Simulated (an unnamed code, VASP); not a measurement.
## Li2CaSc2 in VASP and in the unnamed code

```
CELL_PARAMETERS angstrom
3.36022 0.00000 0.00000
0.00000 3.36022 0.00000
0.00000 0.00000 11.21322
ATOMIC_POSITIONS crystal
Li 0.50000 0.50000 0.00000
Li 0.00000 0.00000 0.00000
Ca 0.50000 0.50000 0.50000
Sc 0.00000 0.00000 0.25220
Sc 0.00000 0.00000 0.74780
```

Alike in both runs: task relaxation of cell and atoms; functional PBE; k mesh 12 × 12 × 4; occupations gaussian, width 0.1 eV; collinear spin.

|  | VASP | unnamed code |
| --- | --- | --- |
| version | VASP 6.6.1 | unnamed code |
| potentials or method | VASP PAW PBE potentials, release 64 (Li_sv, Ca_sv, Sc_sv) | scalar-relativistic, plane waves, PAW |
| plane-wave cutoff (eV) | 750 | 420 |
| valence electrons in the cell | 38 | 38 |

VASP gave:

* gap on the k mesh at the Fermi level, each at its own relaxed structure (eV): none
* net moment per atom (μB): 0.33
* size of the moment on the site where the two differ most (μB): 0.06
* relaxed volume (Å³/atom): 25.36
* relaxed length of the cell vector where the two differ most in proportion (Å): 3.391

**Question.** What did the unnamed code give for the same quantities?

**Answer.** gap on the k mesh at the Fermi level, each at its own relaxed structure (eV): none; net moment per atom (μB): 0.33; size of the moment on the site where the two differ most (μB): 0.10; relaxed volume (Å³/atom): 25.38; relaxed length of the cell vector where the two differ most in proportion (Å): 3.393.

Site moments also hang on the region over which each program counts them. A gap of «none» marks a metal or a gap that the smearing closes.

How long it took:

|  | VASP | unnamed code |
| --- | --- | --- |
| wall time | not given | 226 s |
| run on | 4 cores (one MPI rank each) | 1 thread |
| processor | Intel Xeon Platinum 8488C (Sapphire Rapids) | Intel Xeon Platinum 8488C (Sapphire Rapids) |
| launch command | `mpirun -np 4 vasp_std > vasp.out` | `dft run input.yaml --threads 1 --pin off --max-ram 2560MiB --backend cpu --events-out ev --progress --plain --runs-dir out` |

Each run was timed once on a shared host, so it is rough. The unnamed code's time covers its whole relaxation, of 6 steps. The unnamed code was a development build. These times show the scale of the cost.
